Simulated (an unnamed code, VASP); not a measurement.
# One calculation of PtSe, two programs

```
Pt Se
1.0
     3.70187    0.00000    0.00000
    -1.85094    3.20591    0.00000
     0.00000    0.00000    3.61284
Pt Se
1 1
Cartesian
  0.0000 0.0000 0.0000
  1.8509 1.0686 1.8064
```

Alike in both runs: task single point; functional PBE-based screened hybrid with a share of 0.5 of exact exchange and HFSCREEN = 0.2; k mesh 4 × 4 × 4; occupations fermi-dirac, width 0.05 eV; no spin polarisation.

|  | VASP | unnamed code |
| --- | --- | --- |
| version | VASP 6.6.1 | unnamed code |
| potentials or method | VASP PAW PBE potentials, release 64 (Pt, Se) | unnamed-code PAW |
| plane-wave cutoff (eV) | 400 | 420 |
| valence electrons in the cell | 16 | 34 |

VASP gave:

| Quantity | Value |
| --- | --- |
| gap on the k mesh at the Fermi level (eV) | none |
| pressure (GPa) | -19.0 |
| traceless stress, the component that is largest in VASP (GPa) | -4.27 |

Task: Estimate the unnamed code's values.

Result: gap on the k mesh at the Fermi level (eV): none; pressure (GPa): -18.8; traceless stress, the component that is largest in VASP (GPa): -4.24.

VASP's potentials were made for PBE, not for PBE-based screened hybrid. A gap of «none» marks a metal or a gap that the smearing closes. With one functional, cell and mesh, what is left measures potentials, basis and numerics. VASP's potentials hold 16 valence electrons a cell and the unnamed code's 34, so a difference there can come from the potentials and not from the codes.

The k mesh is coarse, so the values compare programs but aren't converged. Neither program's run includes spin-orbit coupling.

Time and hardware:

|  | VASP | unnamed code |
| --- | --- | --- |
| wall time | not given | 42 s |
| run on | 1 core | 2 threads |
| processor | Intel Xeon Platinum 8488C (Sapphire Rapids) | AMD EPYC 7R13 (Zen 3) |
| GPUs | none | 1 NVIDIA H100 GPU |
| launch command | `mpirun -np 1 vasp_std > vasp.out` | not recorded |

Each time is that of a single run on a shared host, so it is rough. A time includes anything else that the run computed. The unnamed code was a development build. These times show the scale of the cost.
